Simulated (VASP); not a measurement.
# Pt2Au in VASP: single point with PBE

Aim: the single point of Pt2Au with PBE.

Program: VASP 6.6.1. These are calculated values, not measurements. Logs are shortened: lines on timing, memory, paths and dates and some standing lists are left out, and cuts for length are marked.

### 1 The cell of the first run

The cell holds a slab with vacuum, 3 atoms: a = 2.809 Å, b = 3.972 Å, c = 18.808 Å, α = 90.00°, β = 90.00°, γ = 90.00°.

### 2 Single point, PBE

Contents of INCAR:

```
SYSTEM = Pt2Au
PREC = Accurate
ENCUT = 520
EDIFF = 1E-6
ISMEAR = -1
SIGMA = 0.1
LREAL = .FALSE.
LASPH = .TRUE.
NELM = 100
ALGO = Normal
ISIF = 2
LWAVE = .FALSE.
LCHARG = .FALSE.
LDIPOL = .TRUE.
IDIPOL = 3
DIPOL = 0.5 0.5 0.500
GGA = PE
NBANDS = 22
```

Contents of KPOINTS:

```
Automatic mesh
0
G
  14 10 1
  0 0 0
```

Contents of POSCAR:

```
Pt2Au
1.0
    2.8085470218      0.0000000000      0.0000000000
    0.0000000000      3.9718852888      0.0000000000
    0.0000000000      0.0000000000     18.8085000000
Au Pt
1 2
Direct
    0.0000000000      0.0000000000      0.4299646002
    0.5000000000      0.5000000000      0.5000000075
    0.0000000000      0.0000000000      0.5700353923
```

Potentials or basis: VASP PAW PBE potentials, release 64 (Au, Pt).

Started as:

```
> cat potpaw_PBE.64/Au/POTCAR potpaw_PBE.64/Pt/POTCAR > POTCAR
> mpirun -np 1 vasp_std > vasp.out
```

OUTCAR:

```text
SYSTEM = Pt2Au
   PREC = Accurate
   ENCUT = 520
   EDIFF = 1E-6
   ISMEAR = -1
   LREAL = .FALSE.
   LASPH = .TRUE.
   NELM = 100
   ISIF = 2
   GGA = PE

 ion  position               nearest neighbor table
   1  0.000  0.000  0.430-   3 2.63   2 2.77   2 2.77   2 2.77   2 2.77
   2  0.500  0.500  0.500-   3 2.77   3 2.77   3 2.77   3 2.77   1 2.77   1 2.77   1 2.77   1 2.77

   3  0.000  0.000  0.570-   1 2.63   2 2.77   2 2.77   2 2.77   2 2.77

  LATTYP: Found a simple orthorhombic cell.
 ALAT       =     2.8085470218
 B/A-ratio  =     1.4142135624
 C/A-ratio  =     6.6968791528

  Lattice vectors:

 A1 = (   2.8085470218,   0.0000000000,   0.0000000000)
 A2 = (   0.0000000000,   3.9718852888,   0.0000000000)
 A3 = (   0.0000000000,   0.0000000000,  18.8085000000)

Analysis of symmetry for initial positions (statically):
=====================================================================
 Subroutine PRICEL returns:
 Original cell was already a primitive cell.

 Routine SETGRP: Setting up the symmetry group for a
 simple orthorhombic supercell.

 Subroutine GETGRP returns: Found  4 space group operations
 (whereof  4 operations were pure point group operations)
 out of a pool of  8 trial point group operations.

The static configuration has the point symmetry C_2v.

Analysis of symmetry for dynamics (positions and initial velocities):
=====================================================================
 Subroutine PRICEL returns:
 Original cell was already a primitive cell.

 Routine SETGRP: Setting up the symmetry group for a
 simple orthorhombic supercell.

 Subroutine GETGRP returns: Found  4 space group operations
 (whereof  4 operations were pure point group operations)
 out of a pool of  8 trial point group operations.

The dynamic configuration has the point symmetry C_2v.

 Subroutine INISYM returns: Found  4 space group operations
 (whereof  4 operations are pure point group operations),
 and found     1 'primitive' translations

----------------------------------------------------------------------------------------

                                     Primitive cell

  volume of cell :     209.8131

  direct lattice vectors                    reciprocal lattice vectors
     2.808547022  0.000000000  0.000000000     0.356055993  0.000000000  0.000000000
     0.000000000  3.971885289  0.000000000     0.000000000  0.251769607  0.000000000
     0.000000000  0.000000000 18.808500000     0.000000000  0.000000000  0.053167451

  length of vectors
     2.808547022  3.971885289 18.808500000     0.356055993  0.251769607  0.053167451

  position of ions in fractional coordinates (direct lattice)
     0.000000000  0.000000000  0.429964600
     0.500000000  0.500000000  0.500000007
     0.000000000  0.000000000  0.570035392

  ion indices of the primitive-cell ions
   primitive index   ion index
                 1           1
                 2           2
                 3           3

----------------------------------------------------------------------------------------

 KPOINTS: Automatic mesh

Automatic generation of k-mesh.
 Grid dimensions read from file:
 generate k-points for:   14   10    1

 Generating k-lattice:

  Cartesian coordinates                     Fractional coordinates (reciprocal lattice)
     0.025432571  0.000000000  0.000000000     0.071428571  0.000000000  0.000000000
     0.000000000  0.025176961  0.000000000     0.000000000  0.100000000  0.000000000
     0.000000000  0.000000000  0.053167451     0.000000000  0.000000000  1.000000000

  Length of vectors
     0.025432571  0.025176961  0.053167451

  Shift w.r.t. Gamma in fractional coordinates (k-lattice)
     0.000000000  0.000000000  0.000000000

 Subroutine IBZKPT returns following result:
 ===========================================

 Found     48 irreducible k-points:

 Following reciprocal coordinates:
            Coordinates               Weight
  0.000000  0.000000  0.000000      1.000000
  0.071429  0.000000  0.000000      2.000000
  0.142857  0.000000  0.000000      2.000000
  0.214286  0.000000  0.000000      2.000000
  0.285714  0.000000  0.000000      2.000000
  0.357143  0.000000  0.000000      2.000000
[... 16 lines left out ...]
  0.428571  0.200000  0.000000      4.000000
  0.500000  0.200000  0.000000      2.000000
 [... further k-points ...]
   k-points           NKPTS =     48   k-points in BZ     NKDIM =     48   number of bands    NBANDS=     22
   number of dos      NEDOS =    301   number of ions     NIONS =      3
   total plane-waves  NPLWV = 100800
   dimension x,y,z NGX =    24 NGY =   30 NGZ =  140
   dimension x,y,z NGXF=    48 NGYF=   60 NGZF=  280
   ions per type =               1   2
   NGX,Y,Z   is equivalent  to a cutoff of  14.21, 12.56, 12.37 a.u.
   NGXF,Y,Z  is equivalent  to a cutoff of  28.41, 25.11, 24.75 a.u.
 SYSTEM =  Pt2Au
   PREC   = accura    normal or accurate (medium, high low for compatibility)
   ISTART =      0    job   : 0-new  1-cont  2-samecut
   ICHARG =      2    charge: 1-file 2-atom 10-const
   ISPIN  =      1    spin polarized calculation?
   LNONCOLLINEAR =      F non collinear calculations
   LSORBIT =      F    spin-orbit coupling
   LASPH  =      T    aspherical Exc in radial PAW
   ENCUT  =  520.0 eV  38.22 Ry    6.18 a.u.   5.22  7.39 34.97*2*pi/ulx,y,z
   NELM   =    100;   NELMIN=  2; NELMDL= -5     # of ELM steps
   EDIFF  = 0.1E-05   stopping-criterion for ELM
   LREAL  =      F    real-space projection
[... 7 lines left out ...]
   TEBEG  =    0.0;   TEEND  =   0.0 temperature during run
   PSTRESS=    0.0 pullay stress
   NELECT =      31.0000    total number of electrons
   NUPDOWN=      -1.0000    fix difference up-down
   EMIN   =  10.00;   EMAX   =-10.00  energy-range for DOS
   EFERMI =   0.00;   METHOD = LEGACY
   ISMEAR =    -1;   SIGMA  =   0.10  broadening in eV -4-tet -1-fermi 0-gaus
   EFERMI_NEDOS =   21; number of points for ismear=-14 and -15
   IALGO  =     38    algorithm
   IMIX   =      4    mixing-type and parameters
     AMIX     =   0.40;   BMIX     =  1.00
     AMIX_MAG =   1.60;   BMIX_MAG =  1.00
  volume/ion in A,a.u.               =      69.94       471.96
  Fermi-wavevector in a.u.,A,eV,Ry     =   0.865468  1.635498 10.191247  0.749036
  Thomas-Fermi vector in A             =   1.983716
   LORBIT       =      0    0 simple, 1 ext, 2 COOP (PROOUT), +10 PAW based schemes
   GGA     = PE    functional components
   LHFCALC =     F    Hartree Fock is set to
   AEXX    =    0.0000 exact exchange contribution
   IVDW    =     0    specifies the selected vdW correction
   LEPSILON=     F    determine dielectric tensor
   LRPA    =     F    only Hartree local field effects (RPA)
 non-spin polarized calculation
  energy-cutoff  :      520.00
  volume of cell :      209.81
 maximum number of plane-waves:      5694
 NGX is ok and might be reduce to    24

 dipolmoment           0.000000      0.000000     -0.083185 electrons x Angstroem

 number of electron      31.0000004 magnetization

 dipolmoment           0.000000      0.000000      0.020326 electrons x Angstroem

 Free energy of the ion-electron system (eV)
  ---------------------------------------------------
  ext. energy  EPLUGINS =         0.00000000
  ---------------------------------------------------
  free energy    TOTEN  =       -13.17783121 eV

  energy without entropy =      -13.01359803  energy(sigma->0) =      -13.09571462

 E-fermi :  -1.9029     XC(G=0):  -3.9810

 val. band max:       -1.9221754560   @ k =   0.5000   0.4000   0.0000
 cond. band min:      -1.9009910324   @ k =   0.3571   0.1000   0.0000
 fundamental gap:      0.0211844236
 Fermi energy:        -1.9028607291

 k-point     1 :       0.0000    0.0000    0.0000
  band No.  band energies     occupation
      1      -9.9983      2.00000
      2      -7.8687      2.00000
      3      -7.0617      2.00000
      4      -6.5669      2.00000
      5      -5.9042      2.00000
      6      -5.4370      2.00000
[... 14 lines left out ...]
     21       3.4477      0.00000
     22       4.6292      0.00000

 k-point     2 :       0.0714    0.0000    0.0000
  band No.  band energies     occupation
      1      -9.8724      2.00000
      2      -7.7423      2.00000
      3      -6.9603      2.00000
      4      -6.4637      2.00000
      5      -6.0096      2.00000
      6      -5.5094      2.00000
[... 14 lines left out ...]
     21       3.5455      0.00000
     22       4.7231      0.00000

 k-point     3 :       0.1429    0.0000    0.0000
  band No.  band energies     occupation
      1      -9.5169      2.00000
      2      -7.4014      2.00000
      3      -6.7364      2.00000
      4      -6.2930      2.00000
      5      -6.1088      2.00000
      6      -5.7942      2.00000
[... 14 lines left out ...]
     21       3.8362      0.00000
     22       4.9923      0.00000

 k-point     4 :       0.2143    0.0000    0.0000
  band No.  band energies     occupation
      1      -9.0070      2.00000
      2      -6.9979      2.00000
      3      -6.6540      2.00000
      4      -6.4652      2.00000
      5      -6.1518      2.00000
      6      -6.0089      2.00000
[... 14 lines left out ...]
     21       5.0201      0.00000
     22       5.3313      0.00000

 k-point     5 :       0.2857    0.0000    0.0000
  band No.  band energies     occupation
      1      -8.4918      2.00000
      2      -7.0013      2.00000
      3      -6.7614      2.00000
      4      -6.5040      2.00000
      5      -6.3909      2.00000
      6      -5.9205      2.00000
[... 417 lines left out ...]
 k-point    22 :       0.3571    0.2000    0.0000
  band No.  band energies     occupation
      1      -7.9128      2.00000
      2      -7.3462      2.00000
      3      -6.7182      2.00000
      4      -6.4939      2.00000
      5      -6.1122      2.00000
      6      -5.8564      2.00000
[... 14 lines left out ...]
     21       5.6134      0.00000
     22       5.9821      0.00000

 k-point    23 :       0.4286    0.2000    0.0000
  band No.  band energies     occupation
      1      -7.8061      2.00000
      2      -7.5425      2.00000
      3      -6.8671      2.00000
      4      -6.6213      2.00000
      5      -6.0139      2.00000
      6      -5.9773      2.00000
[... 14 lines left out ...]
     21       5.5744      0.00000
     22       6.8446      0.00000

 k-point    24 :       0.5000    0.2000    0.0000
  band No.  band energies     occupation
      1      -7.7743      2.00000
      2      -7.6231      2.00000
      3      -6.9218      2.00000
      4      -6.6749      2.00000
      5      -6.0313      2.00000
      6      -5.9681      2.00000
[... 14 lines left out ...]
     21       6.1117      0.00000
     22       6.7409      0.00000

 [... further k-points ...]

------------------------ aborting loop because EDIFF is reached ----------------------------------------

 vacuum level on the upper side and lower side of the slab       (xc-potential included)        -0.006        -0.335

  FORCE on cell =-STRESS in cart. coord.  units (eV):
  Direction    XX          YY          ZZ          XY          YZ          ZX
  --------------------------------------------------------------------------------------
  -------------------------------------------------------------------------------------
  Total       -3.0033333     -0.5990748      2.9718632      0.0000000      0.0000000      0.0000000
  in kB      -22.9340923     -4.5746630     22.6937799      0.0000000      0.0000000      0.0000000
  external PRESSURE =      -1.6049918 kB  Pullay stress =       0.0000000 kB

 VOLUME and BASIS-vectors are now :
 -----------------------------------------------------------------------------
  energy-cutoff  :      520.00
  volume of cell :      209.81
      direct lattice vectors                 reciprocal lattice vectors
     2.808547022  0.000000000  0.000000000     0.356055993  0.000000000  0.000000000
     0.000000000  3.971885289  0.000000000     0.000000000  0.251769607  0.000000000
     0.000000000  0.000000000 18.808500000     0.000000000  0.000000000  0.053167451

 POSITION                                       TOTAL-FORCE (eV/Angst)
 -----------------------------------------------------------------------------------
      0.00000      0.00000      8.08699         0.000000      0.000000     -1.591055
      1.40427      1.98594      9.40425         0.000000      0.000000      0.895765
      0.00000      0.00000     10.72151         0.000000      0.000000      0.695290
 -----------------------------------------------------------------------------------
    total drift:                                0.000000      0.000000     -0.000002

  FREE ENERGIE OF THE ION-ELECTRON SYSTEM (eV)
  ---------------------------------------------------
  free  energy   TOTEN  =       -13.1778312142 eV

  energy  without entropy=      -13.0135980251  energy(sigma->0) =      -13.09571462

 vacuum level on the upper side and lower side of the slab         3.531         3.196
```

Run time: 6.8 min. Hardware: 1 thread of Oxide Virtual Turin-like, shared host; peak memory 0.41 GiB.

What came out:

- Free energy: -13.1778 eV
- Largest force: 1.591 eV/Å
- Band gap on the k mesh: zero (an odd number of electrons rules out a gap without spin polarisation)

Forces in eV/Å, atoms in the order of the input:
```
Au   0.000  0.000 -1.591
Pt   0.000  0.000  0.896
Pt   0.000  0.000  0.695
```

Caveat: spin-orbit coupling is left out, which moves the levels of the heavy elements.

The gap in the log of VASP goes by the Fermi energy; the results here count the filled bands.